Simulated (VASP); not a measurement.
Input of a VASP 6.6.1 run:

File INCAR:

```
PREC     = Accurate       # precision mode
ENCUT    = 600            # plane-wave cutoff, eV
EDIFF    = 1E-7           # SCF threshold, eV
ISMEAR   = -1             # smearing method
SIGMA    = 0.03           # smearing width, eV
LREAL    = False          # projectors in reciprocal space
LASPH    = True           # aspherical terms in the spheres
NELM     = 100            # most SCF steps
ALGO     = Normal         # electronic algorithm
ISIF     = 3              # what is computed and relaxed
LWAVE    = False          # write WAVECAR
LCHARG   = False          # write CHGCAR
GGA      = PS             # functional
IBRION   = 2              # ionic algorithm
NSW      = 100            # ionic steps
EDIFFG   = -0.01          # ionic threshold
```

The input KPOINTS:

```
regular mesh
0
Gamma
  9 9 2
```

Contents of POSCAR:

```
Li2S
1.0
    2.4719415700      0.0000000000      0.0000000000
   -1.2359707900      2.1407642000      0.0000000000
    0.0000000000      0.0000000000     17.2261918300
Li S
4 2
Direct
    0.3333333300      0.6666666700      0.0793711400
    0.6666666700      0.3333333300      0.7763605200
    0.6666666700      0.3333333300      0.9206288600
    0.3333333300      0.6666666700      0.2236394800
    0.3333333300      0.6666666700      0.8484585100
    0.6666666700      0.3333333300      0.1515414900
```

Potentials or basis: VASP PAW PBE potentials, release 64 (Li_sv, S).

Run with:

```console
$ cat potpaw_PBE.64/Li_sv/POTCAR potpaw_PBE.64/S/POTCAR > POTCAR
$ mpirun -np 1 vasp_std > vasp.out
```

Predict the space group after relaxing (to 0.1 Å).

P6_3/mmc (No. 194).

Estimate the relaxed volume.

13.82 Å³/atom.

Final structure:
```
CELL_PARAMETERS angstrom
3.62280 0.00000 0.00000
-1.81140 3.13744 0.00000
0.00000 0.00000 7.29602
ATOMIC_POSITIONS crystal
Li 0.33333 0.66667 0.09485
Li 0.66667 0.33333 0.59484
Li 0.66667 0.33333 0.90515
Li 0.33333 0.66667 0.40516
S 0.33333 0.66667 0.75000
S 0.66667 0.33333 0.25000
```

Caveat: the cutoff is under 1.25 times the usual one of these potentials, so pressure, stress and relaxed cells hold a basis-set (Pulay) error; a cell axis changed by over 15 % at a fixed basis, so the end point is rough; the PAW data sets were made with another functional, which shifts forces and pressure a little.

Time and hardware: the PBEsol cell relaxation behind this (6 atoms in its input) took 30 min (wall time) on one MPI rank of Intel Xeon 6975P-C (Granite Rapids). The host was shared with other jobs, which can slow a run.
